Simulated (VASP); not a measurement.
# In4GaP6 (a cell with a defect) in VASP: a series of runs

Runs on In4GaP6 (a cell with a defect). Level: PBEsol. Tasks: single point.

All numbers are computed with VASP 6.6.1; they aren't measurements. Logs are shortened: lines on timing, memory, paths and dates and some standing lists are left out, and cuts for length are marked.

## Step 1: The cell of the first run

The cell holds a defect, 11 atoms: a = 6.811 Å, b = 7.186 Å, c = 7.186 Å, α = 120.00°, β = 90.00°, γ = 90.00°.

## Step 2: Single point, PBEsol, collinear spin

INCAR reads:

```
PREC     = Accurate       # precision mode
ENCUT    = 520            # plane-wave cutoff, eV
EDIFF    = 1E-6           # SCF threshold, eV
ISMEAR   = 0              # smearing method
SIGMA    = 0.02           # smearing width, eV
LREAL    = False          # projectors in reciprocal space
LASPH    = True           # aspherical terms in the spheres
NELM     = 150            # most SCF steps
ALGO     = Normal         # electronic algorithm
ISIF     = 2              # what is computed and relaxed
LWAVE    = False          # write WAVECAR
LCHARG   = True           # write CHGCAR
ISPIN    = 2              # spin polarisation
MAGMOM   = 0 0 0 0 0 0 0 0 0.12 0.12 0.12 # initial moments
LORBIT   = 11             # projections on sites
GGA      = PS             # functional
LELF     = True           # ELF
LVHAR    = True         
NBANDS   = 62             # bands
```

KPOINTS reads:

```
regular mesh
0
Gamma
  2 2 2
```

POSCAR reads:

```
In4GaP6
1.0
    0.0000000000      0.0000000000      6.8109863045
    0.0000000000      7.1857340302      0.0000000000
   -6.2230282150     -3.5928670151      0.0000000000
Ga In P
1 4 6
Direct
    0.5412283677      0.0700873600     -0.2191964993
    0.5009223110      0.5687358091      0.9614801337
   -0.0240830025      0.6833480835      0.6801736797
    0.0226177228      0.3491292308      1.0399382385
   -0.0228952156      1.0296702090      0.3194449601
    0.8027653787      0.3556670254      0.3340005747
    0.8801565195      1.0283901947      0.6789559446
    0.8725146013      0.6669594122      1.0109722763
    0.3492702663      0.7734198734      0.7706559948
    0.4772097395      0.2749201609      1.1690396940
    0.3500748487      0.9774508159      0.1434240645
```

Potentials or basis: VASP PAW PBE potentials, release 64 (Ga_d, In_d, P).

The run is started by

```sh
> cat potpaw_PBE.64/Ga_d/POTCAR potpaw_PBE.64/In_d/POTCAR potpaw_PBE.64/P/POTCAR > POTCAR
> mpirun -np 1 vasp_std > vasp.out
```

OUTCAR:

```text
PREC = Accurate
   ENCUT = 520
   EDIFF = 1E-6
   ISMEAR = 0
   LREAL = False
   LASPH = True
   NELM = 150
   ISIF = 2
   ISPIN = 2
   LORBIT = 11
   GGA = PS

 ion  position               nearest neighbor table
   1  0.541  0.070  0.781-   7 2.39  10 2.46   9 2.47   2 3.15
   2  0.501  0.569  0.961-   8 2.60   9 2.67  11 2.75  10 3.14   1 3.15   4 3.78
   3  0.976  0.683  0.680-   8 2.54   7 2.57   9 2.62   6 2.70   5 3.98   4 4.00
   4  0.023  0.349  0.040-   6 2.57   8 2.60   7 2.65  10 3.35   5 3.74   2 3.78   3 4.00
   5  0.977  0.030  0.319-   8 2.54   6 2.58   7 2.67  11 2.78   4 3.74   3 3.98
   6  0.803  0.356  0.334-  10 2.44   4 2.57   5 2.58   3 2.70
   7  0.880  0.028  0.679-   1 2.39   3 2.57   4 2.65   5 2.67
   8  0.873  0.667  0.011-   5 2.54   3 2.54   2 2.60   4 2.60
   9  0.349  0.773  0.771-  11 2.32   1 2.47   3 2.62   2 2.67
  10  0.477  0.275  0.169-  11 2.23   6 2.44   1 2.46   2 3.14   4 3.35
  11  0.350  0.977  0.143-  10 2.23   9 2.32   2 2.75   5 2.78

  LATTYP: Found a hexagonal cell.
 ALAT       =     7.1857340302
 C/A-ratio  =     0.9478483723

  Lattice vectors:

 A1 = (   0.0000000000,   7.1857340302,   0.0000000000)
 A2 = (  -6.2230282150,  -3.5928670151,   0.0000000000)
 A3 = (   0.0000000000,   0.0000000000,   6.8109863045)

Analysis of symmetry for initial positions (statically):
=====================================================================
 Subroutine PRICEL returns:
 Original cell was already a primitive cell.

 Routine SETGRP: Setting up the symmetry group for a
 hexagonal supercell.

 Subroutine GETGRP returns: Found  1 space group operations
 (whereof  1 operations were pure point group operations)
 out of a pool of 24 trial point group operations.

The static configuration has the point symmetry C_1 .

Analysis of symmetry for dynamics (positions and initial velocities):
=====================================================================
 Subroutine PRICEL returns:
 Original cell was already a primitive cell.

 Routine SETGRP: Setting up the symmetry group for a
 hexagonal supercell.

 Subroutine GETGRP returns: Found  1 space group operations
 (whereof  1 operations were pure point group operations)
 out of a pool of 24 trial point group operations.

The dynamic configuration has the point symmetry C_1 .

Analysis of structural, dynamic, and magnetic symmetry:
=====================================================================
 Subroutine PRICEL returns:
 Original cell was already a primitive cell.

 Routine SETGRP: Setting up the symmetry group for a
 hexagonal supercell.

 Subroutine GETGRP returns: Found  1 space group operations
 (whereof  1 operations were pure point group operations)
 out of a pool of 24 trial point group operations.

The overall configuration has the point symmetry C_1 .

 Subroutine INISYM returns: Found  1 space group operations
 (whereof  1 operations are pure point group operations),
 and found     1 'primitive' translations

----------------------------------------------------------------------------------------

                                     Primitive cell

  volume of cell :     304.5670

  direct lattice vectors                    reciprocal lattice vectors
     0.000000000  0.000000000  6.810986305     0.000000000  0.000000000  0.146821614
     0.000000000  7.185734030  0.000000000    -0.080346735  0.139164628  0.000000000
    -6.223028215 -3.592867015  0.000000000    -0.160693470  0.000000000  0.000000000

  length of vectors
     6.810986305  7.185734030  7.185734030     0.146821614  0.160693470  0.160693470

  position of ions in fractional coordinates (direct lattice)
     0.541228368  0.070087360  0.780803501
     0.500922311  0.568735809  0.961480134
     0.975916998  0.683348084  0.680173680
     0.022617723  0.349129231  0.039938238
     0.977104784  0.029670209  0.319444960
     0.802765379  0.355667025  0.334000575
     0.880156519  0.028390195  0.678955945
     0.872514601  0.666959412  0.010972276
     0.349270266  0.773419873  0.770655995
     0.477209739  0.274920161  0.169039694
     0.350074849  0.977450816  0.143424065

  ion indices of the primitive-cell ions
   primitive index   ion index
                 1           1
[... 61 lines left out ...]
   LSORBIT =      F    spin-orbit coupling
   LASPH  =      T    aspherical Exc in radial PAW
   ENCUT  =  520.0 eV  38.22 Ry    6.18 a.u.  12.66 13.36 13.36*2*pi/ulx,y,z
   NELM   =    150;   NELMIN=  2; NELMDL= -5     # of ELM steps
   EDIFF  = 0.1E-05   stopping-criterion for ELM
   LREAL  =      F    real-space projection
   EDIFFG = 0.1E-04   stopping-criterion for IOM
   NSW    =      0    number of steps for IOM
   IBRION =     -1    ionic relax: 0-MD 1-quasi-New 2-CG
   NFREE  =      0    steps in history (QN), initial steepest desc. (CG)
   ISIF   =      2    stress and relaxation
   ISYM   =      2    0-nonsym 1-usesym 2-fastsym
   POTIM  = 0.5000    time-step for ionic-motion
   TEBEG  =    0.0;   TEEND  =   0.0 temperature during run
   PSTRESS=    0.0 pullay stress
   NELECT =      95.0000    total number of electrons
   NUPDOWN=      -1.0000    fix difference up-down
   EMIN   =  10.00;   EMAX   =-10.00  energy-range for DOS
   EFERMI =   0.00;   METHOD = LEGACY
   ISMEAR =     0;   SIGMA  =   0.02  broadening in eV -4-tet -1-fermi 0-gaus
   EFERMI_NEDOS =   21; number of points for ismear=-14 and -15
   IALGO  =     38    algorithm
   IMIX   =      4    mixing-type and parameters
     AMIX     =   0.40;   BMIX     =  1.00
     AMIX_MAG =   1.60;   BMIX_MAG =  1.00
  volume/ion in A,a.u.               =      27.69       186.85
  Fermi-wavevector in a.u.,A,eV,Ry     =   1.110252  2.098073 16.771363  1.232660
  Thomas-Fermi vector in A             =   2.246802
   LORBIT       =     11    0 simple, 1 ext, 2 COOP (PROOUT), +10 PAW based schemes
   GGA     = PS    functional components
   LHFCALC =     F    Hartree Fock is set to
   AEXX    =    0.0000 exact exchange contribution
   IVDW    =     0    specifies the selected vdW correction
   LEPSILON=     F    determine dielectric tensor
   LRPA    =     F    only Hartree local field effects (RPA)
 spin polarized calculation
 Gauss-broadening in eV      SIGMA  =   0.02
  energy-cutoff  :      520.00
  volume of cell :      304.57
 maximum number of plane-waves:      8287
 NGX is ok and might be reduce to    54
   NGX = 25   NGY = 27   NGZ = 27

 number of electron      95.0000013 magnetization       0.0001498

 number of electron      95.0000013 magnetization      -0.0000097

 Free energy of the ion-electron system (eV)
  ---------------------------------------------------
  ext. energy  EPLUGINS =         0.00000000
  ---------------------------------------------------
  free energy    TOTEN  =       -48.32419499 eV

  energy without entropy =      -48.32419499  energy(sigma->0) =      -48.32419499

 E-fermi :   4.0824     XC(G=0):  -8.8803

 val. band max:        4.0026661716   @ k =   0.5000   0.0000   0.5000
 cond. band min:       4.1621129102   @ k =   0.5000   0.5000   0.0000
 fundamental gap:      0.1594467386
 Fermi energy:         4.0824086655

 spin component 1

 k-point     1 :       0.0000    0.0000    0.0000
  band No.  band energies     occupation
      1     -10.8951      1.00000
      2     -10.8816      1.00000
      3     -10.8721      1.00000
      4     -10.8245      1.00000
      5     -10.8012      1.00000
      6     -10.6146      1.00000
[... 485 lines left out ...]
     58       7.8292      0.00000
     59       7.9146      0.00000
 Fermi energy:         4.0824086655

 spin component 2

 k-point     1 :       0.0000    0.0000    0.0000
  band No.  band energies     occupation
      1     -10.8951      1.00000
      2     -10.8816      1.00000
      3     -10.8721      1.00000
      4     -10.8245      1.00000
      5     -10.8012      1.00000
      6     -10.6146      1.00000
[... 485 lines left out ...]
     58       7.8292      0.00000
     59       7.9146      0.00000
 [bands above 59 left out]

------------------------ aborting loop because EDIFF is reached ----------------------------------------

  FORCE on cell =-STRESS in cart. coord.  units (eV):
  Direction    XX          YY          ZZ          XY          YZ          ZX
  --------------------------------------------------------------------------------------
  -------------------------------------------------------------------------------------
  Total       -7.8314170     -4.3465493     -7.7005102      0.9840918     -1.9225404      0.1516037
  in kB      -41.1972301    -22.8650563    -40.5085938      5.1768224    -10.1135385      0.7975123
  external PRESSURE =     -34.8569601 kB  Pullay stress =       0.0000000 kB

 VOLUME and BASIS-vectors are now :
 -----------------------------------------------------------------------------
  energy-cutoff  :      520.00
  volume of cell :      304.57
      direct lattice vectors                 reciprocal lattice vectors
     0.000000000  0.000000000  6.810986305     0.000000000  0.000000000  0.146821614
     0.000000000  7.185734030  0.000000000    -0.080346735  0.139164628  0.000000000
    -6.223028215 -3.592867015  0.000000000    -0.160693470  0.000000000  0.000000000

 POSITION                                       TOTAL-FORCE (eV/Angst)
 -----------------------------------------------------------------------------------
     -4.85896     -2.30169      3.68630        -0.202629     -0.022203      0.107741
     -5.98332      0.63231      3.41177         0.064497     -0.257318     -0.098736
     -4.23274      2.46658      6.64696         0.067468      0.049239     -0.299701
     -0.24854      2.36526      0.15405         0.223425      0.048433      0.317234
     -1.98791     -0.93452      6.65505         0.107950     -0.029523     -0.068761
     -2.07850      1.35571      5.46762         0.163623     -0.072637      0.021920
     -4.22516     -2.23539      5.99473        -0.024041      0.111001     -0.047674
     -0.06828      4.75317      5.94268         0.094092     -0.001088      0.088107
     -4.79581      2.78873      2.37888        -0.522865      0.485225      0.012511
     -1.05194      1.36817      3.25027        -0.346733      0.235822      0.171854
     -0.89253      6.50840      2.38436         0.375212     -0.546952     -0.204494
 -----------------------------------------------------------------------------------
    total drift:                               -0.000030      0.000030     -0.000664

  FREE ENERGIE OF THE ION-ELECTRON SYSTEM (eV)
  ---------------------------------------------------
  free  energy   TOTEN  =       -48.3241949886 eV

  energy  without entropy=      -48.3241949882  energy(sigma->0) =      -48.32419499

 total charge

# of ion       s       p       d       tot
------------------------------------------
    1        0.947   0.637   9.974  11.558
    2        0.963   0.528   9.866  11.358
    3        0.843   0.679   9.891  11.413
    4        0.893   0.601   9.877  11.372
    5        0.843   0.659   9.885  11.387
    6        1.064   1.371   0.000   2.435
    7        1.050   1.412   0.000   2.462
    8        1.044   1.444   0.000   2.488
    9        1.073   1.350   0.000   2.423
   10        1.101   1.292   0.000   2.393
   11        1.062   1.350   0.000   2.413
--------------------------------------------------
tot         10.884  11.324  49.493  71.701

 magnetization (x)

# of ion       s       p       d       tot
------------------------------------------
    1       -0.000   0.000   0.000  -0.000
    2        0.000   0.000   0.000   0.000
    3        0.000  -0.000   0.000   0.000
    4        0.000  -0.000   0.000   0.000
    5        0.000  -0.000   0.000   0.000
    6       -0.000  -0.000   0.000  -0.000
    7        0.000   0.000   0.000   0.000
    8        0.000   0.000   0.000   0.000
    9       -0.000  -0.000   0.000  -0.000
   10       -0.000  -0.000   0.000  -0.000
   11        0.000  -0.000   0.000  -0.000
--------------------------------------------------
tot          0.000  -0.000   0.000   0.000
```

Wall time 7.5 min (1 thread of Intel Xeon Platinum 8259CL at 2.50GHz (Skylake/Cascade Lake), shared host); peak memory 0.63 GiB.

Results:

```yaml
Free_energy: -48.3242 eV
Pressure: -3.5 GPa
Largest_force: 0.713 eV/Å
Net_moment: 0.00 μB per cell
Valence_electrons_inside_the_program's_atomic_spheres: Ga 11.56; In 11.36, 11.41, 11.37, 11.39; P 2.44, 2.46, 2.49, 2.42, 2.39, 2.41
```

Forces in eV/Å, atoms in the order of the input:
```
Ga  -0.203 -0.022  0.108
In   0.064 -0.257 -0.099
In   0.067  0.049 -0.300
In   0.223  0.048  0.317
In   0.108 -0.030 -0.069
P    0.164 -0.073  0.022
P   -0.024  0.111 -0.048
P    0.094 -0.001  0.088
P   -0.523  0.485  0.013
P   -0.347  0.236  0.172
P    0.375 -0.547 -0.204
```

Levels at points of the mesh, in eV from the Fermi level:
Spin up:
| k point | band 45 | band 46 | band 47 | band 48 | band 49 | band 50 |
| --- | --- | --- | --- | --- | --- | --- |
| (0.00, 0.00, 0.00) | -1.02 | -0.82 | -0.64 | 0.35 | 1.00 | 1.22 |
| (0.50, 0.00, 0.00) | -0.95 | -0.88 | -0.46 | -0.20 | 0.75 | 1.02 |
| (0.00, 0.50, 0.00) | -1.58 | -1.44 | -0.81 | 0.10 | 0.74 | 1.01 |
| (0.00, 0.00, 0.50) | -1.74 | -1.03 | -0.59 | 0.63 | 0.83 | 1.18 |
| (0.00, 0.50, 0.50) | -1.59 | -1.32 | -0.57 | 0.19 | 0.97 | 1.08 |
| (0.50, 0.50, 0.00) | -1.31 | -1.13 | -0.54 | -0.28 | 0.08 | 1.04 |
| (0.50, 0.00, 0.50) | -1.54 | -1.26 | -0.61 | -0.08 | 0.80 | 1.22 |
| (0.50, 0.50, 0.50) | -1.33 | -1.14 | -0.64 | -0.30 | 0.42 | 0.72 |
Spin down:
```csv
k point,band 43,band 44,band 45,band 46,band 47,band 48,band 49,band 50,band 51,band 52
"(0.00, 0.00, 0.00)",-2.23,-1.40,-1.02,-0.82,-0.64,0.35,1.00,1.22,1.69,2.29
"(0.50, 0.00, 0.00)",-1.33,-1.27,-0.95,-0.88,-0.46,-0.20,0.75,1.02,1.44,1.84
"(0.00, 0.50, 0.00)",-2.08,-1.82,-1.58,-1.44,-0.81,0.10,0.74,1.01,1.53,1.92
"(0.00, 0.00, 0.50)",-2.15,-1.88,-1.74,-1.03,-0.59,0.63,0.83,1.18,1.66,1.86
"(0.00, 0.50, 0.50)",-1.92,-1.89,-1.59,-1.32,-0.57,0.19,0.97,1.08,1.42,1.87
"(0.50, 0.50, 0.00)",-1.96,-1.86,-1.31,-1.13,-0.54,-0.28,0.08,1.04,1.64,2.00
"(0.50, 0.00, 0.50)",-2.07,-1.71,-1.54,-1.26,-0.61,-0.08,0.80,1.22,1.67,1.74
"(0.50, 0.50, 0.50)",-1.97,-1.84,-1.33,-1.14,-0.64,-0.30,0.42,0.72,1.21,1.73
```

Caveat: the k points lie up to 0.50 Å⁻¹ apart; the PAW data sets were made with another functional, which shifts forces and pressure a little; spin-orbit coupling is left out, which moves the levels of the heavy elements.

## Step 3: Single point, PBEsol, collinear spin

INCAR reads:

```
  PREC = Accurate
  ENCUT = 520
  EDIFF = 1E-6
  ISMEAR = 0
  SIGMA = 0.02
  LREAL = False
  LASPH = True
  NELM = 150
  ALGO = Normal
  ISIF = 2
  LWAVE = False
  LCHARG = False
  ISPIN = 2
  MAGMOM = 0 0 0 0 0 0 0 0 0.12 0.12 0.12
  LORBIT = 11
  GGA = PS
  NBANDS = 62
```

KPOINTS reads:

```
Automatic mesh
0
Gamma
  2 2 2
```

POSCAR reads:

```
In4GaP6
1.0
    0.0000000000      0.0000000000      6.8109863045
    0.0000000000      7.1857340302      0.0000000000
   -6.2230282150     -3.5928670151      0.0000000000
Ga In P
1 4 6
Direct
    0.5536512381      0.2346585937      0.2046653102
    0.5316579476      0.5964085103      0.9656385593
   -0.0214305232      0.7158764961      0.6837116679
    0.0203509439      0.2993134164      0.9670059000
   -0.0163541659      1.0066755172      0.3433281879
    0.8757274987      0.3407652182      0.3236850180
    0.8127455779      1.0163986043      0.6609891291
    0.8979652471      0.6553748155      0.9953385693
    0.3456793032      0.8563817794      0.8619906281
    0.3975896998      0.1967435280      0.8865598563
    0.3521987702      0.9702923551      0.2181981108
```

Potentials or basis: VASP PAW PBE potentials, release 64 (Ga_d, In_d, P).

The run is started by

```sh
> cat potpaw_PBE.64/Ga_d/POTCAR potpaw_PBE.64/In_d/POTCAR potpaw_PBE.64/P/POTCAR > POTCAR
> mpirun -np 1 vasp_std > vasp.out
```

It took 6 min on 1 thread of Intel Xeon Platinum 8488C (Sapphire Rapids), shared host; peak memory 0.64 GiB.

The run converged. Its results:

- Free energy: -48.6125 eV
- Pressure: -2.5 GPa
- Largest force: 0.203 eV/Å
- Net moment: 0.00 μB per cell
- Valence electrons inside the program's atomic spheres: Ga 11.60; In 11.38, 11.41, 11.44, 11.45; P 2.47, 2.46, 2.49, 2.41, 2.40, 2.45

Forces on the atoms (eV/Å):
```
Ga   0.132 -0.018  0.006
In  -0.022 -0.056 -0.005
In  -0.013 -0.040 -0.044
In  -0.054 -0.006  0.085
In   0.031 -0.022  0.002
P    0.061  0.025 -0.007
P   -0.063 -0.046  0.038
P   -0.017 -0.032  0.016
P   -0.026 -0.054 -0.076
P   -0.032  0.200  0.012
P    0.003  0.049 -0.027
```

Stress tensor (GPa, compression positive):
```
-2.41  0.36  0.88
 0.36 -2.96 -0.61
 0.88 -0.61 -2.14
```

Levels at points of the mesh, in eV from the Fermi level:
Spin up:
```
           k point  band 45  band 46  band 47  band 48  band 49  band 50
(0.00, 0.00, 0.00)    -0.86    -0.63    -0.44     0.73     0.89     1.25
(0.50, 0.00, 0.00)    -0.77    -0.56    -0.41     0.45     1.18     1.27
(0.00, 0.50, 0.00)    -1.47    -1.09    -0.69     0.03     1.20     1.46
(0.00, 0.00, 0.50)    -1.26    -1.00    -0.25     0.73     1.17     1.39
(0.00, 0.50, 0.50)    -1.41    -1.00    -0.70    -0.11     1.33     1.57
(0.50, 0.50, 0.00)    -1.48    -1.39    -0.60    -0.03     0.99     1.37
(0.50, 0.00, 0.50)    -1.58    -1.15    -0.31    -0.03     1.16     1.49
(0.50, 0.50, 0.50)    -1.40    -1.26    -0.65    -0.21     1.03     1.37
```
Spin down:
| k point | band 44 | band 45 | band 46 | band 47 | band 48 | band 49 | band 50 | band 51 |
| --- | --- | --- | --- | --- | --- | --- | --- | --- |
| (0.00, 0.00, 0.00) | -1.36 | -0.86 | -0.63 | -0.44 | 0.73 | 0.89 | 1.25 | 1.99 |
| (0.50, 0.00, 0.00) | -1.24 | -0.77 | -0.56 | -0.41 | 0.45 | 1.18 | 1.27 | 1.65 |
| (0.00, 0.50, 0.00) | -1.66 | -1.47 | -1.09 | -0.69 | 0.03 | 1.20 | 1.46 | 2.06 |
| (0.00, 0.00, 0.50) | -1.62 | -1.26 | -1.00 | -0.25 | 0.73 | 1.17 | 1.39 | 1.74 |
| (0.00, 0.50, 0.50) | -1.65 | -1.41 | -1.00 | -0.70 | -0.11 | 1.33 | 1.57 | 2.14 |
| (0.50, 0.50, 0.00) | -1.58 | -1.48 | -1.39 | -0.60 | -0.03 | 0.99 | 1.37 | 1.85 |
| (0.50, 0.00, 0.50) | -1.64 | -1.58 | -1.15 | -0.31 | -0.03 | 1.16 | 1.49 | 1.57 |
| (0.50, 0.50, 0.50) | -1.71 | -1.40 | -1.26 | -0.65 | -0.21 | 1.03 | 1.37 | 1.91 |

Caveat: the k points lie up to 0.50 Å⁻¹ apart; the PAW data sets were made with another functional, which shifts forces and pressure a little; spin-orbit coupling is left out, which moves the levels of the heavy elements.
